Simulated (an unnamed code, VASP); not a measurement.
**Two plane-wave programs on Ge3N**

Contents of INCAR:

```
PREC     = Accurate       # precision mode
ENCUT    = 600            # plane-wave cutoff, eV
EDIFF    = 1E-7           # SCF threshold, eV
ISMEAR   = 0              # smearing method
SIGMA    = 0.1            # smearing width, eV
LREAL    = False          # projectors in reciprocal space
LASPH    = True           # aspherical terms in the spheres
NELM     = 120            # most SCF steps
ALGO     = Normal         # electronic algorithm
ISIF     = 3              # what is computed and relaxed
LWAVE    = False          # write WAVECAR
LCHARG   = False          # write CHGCAR
GGA      = PE             # functional
IBRION   = 2              # ionic algorithm
NSW      = 100            # ionic steps
EDIFFG   = -0.01          # ionic threshold
GGA_COMPAT= False        
NELMIN   = 4
```

File KPOINTS:

```
regular mesh
0
Gamma
  8 8 8
```

File POSCAR:

```
Ge3N
1.0
    5.0885010902      0.0000000000      0.0000000000
    0.0000000000      5.0885010902      0.0000000000
    0.0000000000      0.0000000000      5.0885010902
Ge N
6 2
Direct
    0.0000000000      0.5000000000      0.2500000000
    0.0000000000      0.5000000000      0.7500000000
    0.2500000000      0.0000000000      0.5000000000
    0.7500000000      0.0000000000      0.5000000000
    0.5000000000      0.7500000000      0.0000000000
    0.5000000000      0.2500000000      0.0000000000
    0.0000000000      0.0000000000      0.0000000000
    0.5000000000      0.5000000000      0.5000000000
```

Input for the unnamed code:

```yaml
crystal:
  lattice:
    - [5.0885010902, 0.0, 0.0]
    - [0.0, 5.0885010902, 0.0]
    - [0.0, 0.0, 5.0885010902]
  atoms:
    - { symbol: Ge, position: [0.0, 0.5, 0.25] }
    - { symbol: Ge, position: [0.0, 0.5, 0.75] }
    - { symbol: Ge, position: [0.25, 0.0, 0.5] }
    - { symbol: Ge, position: [0.75, 0.0, 0.5] }
    - { symbol: Ge, position: [0.5, 0.75, 0.0] }
    - { symbol: Ge, position: [0.5, 0.25, 0.0] }
    - { symbol: "N", position: [0.0, 0.0, 0.0] }
    - { symbol: "N", position: [0.5, 0.5, 0.5] }
basis:
  ecutwfc: 420
kpoints:
  mp_grid: { grid: [8, 8, 8] }
hamiltonian:
  xc: pbe
scf:
  occupations: { method: gaussian, width: 0.1 }
output:
  forces: true
  stress: true
  eigenvalues: true
relax:
  adjacent_minimum: "off"
  f_tol: 0.01
  max_steps: 80
  cell: { stress_tol: 0.05 }
```

Alike in both runs: task relaxation of cell and atoms; functional PBE; k mesh 8 × 8 × 8; occupations gaussian, width 0.1 eV; no spin polarisation.

|  | VASP | unnamed code |
| --- | --- | --- |
| version | VASP 6.6.1 | unnamed code |
| potentials or method | VASP PAW PBE potentials, release 64 (Ge_d, N) | scalar-relativistic, plane waves, PAW |
| plane-wave cutoff (eV) | 600 | 420 |
| valence electrons in the cell | 94 | 94 |

|  | VASP | unnamed code | unnamed code less VASP |
| --- | --- | --- | --- |
| gap on the k mesh at the Fermi level, each at its own relaxed structure (eV) | none | none | - |
| relaxed volume (Å³/atom) | 16.23 | 16.24 | +0.009 |
| relaxed length of the cell vector where the two differ most in proportion (Å) | 5.064 | 5.065 | +0.0009 |

A gap of «none» marks a metal or a gap that the smearing closes.

How long it took:

|  | unnamed code | VASP |
| --- | --- | --- |
| wall time | 62 s | not given |
| run on | 1 thread | 1 core |
| processor | Arm Neoverse V1 | Intel Xeon 8259CL |
| launch command | `dft run input.yaml --threads 1 --pin off --max-ram 2560MiB --backend cpu --events-out ev --progress --plain --runs-dir out` | `mpirun -np 1 vasp_std > vasp.out` |

Each time is that of a single run on a host shared with other jobs, which can slow it. The unnamed code's time covers its whole relaxation, of 4 steps. The unnamed code was a development build.
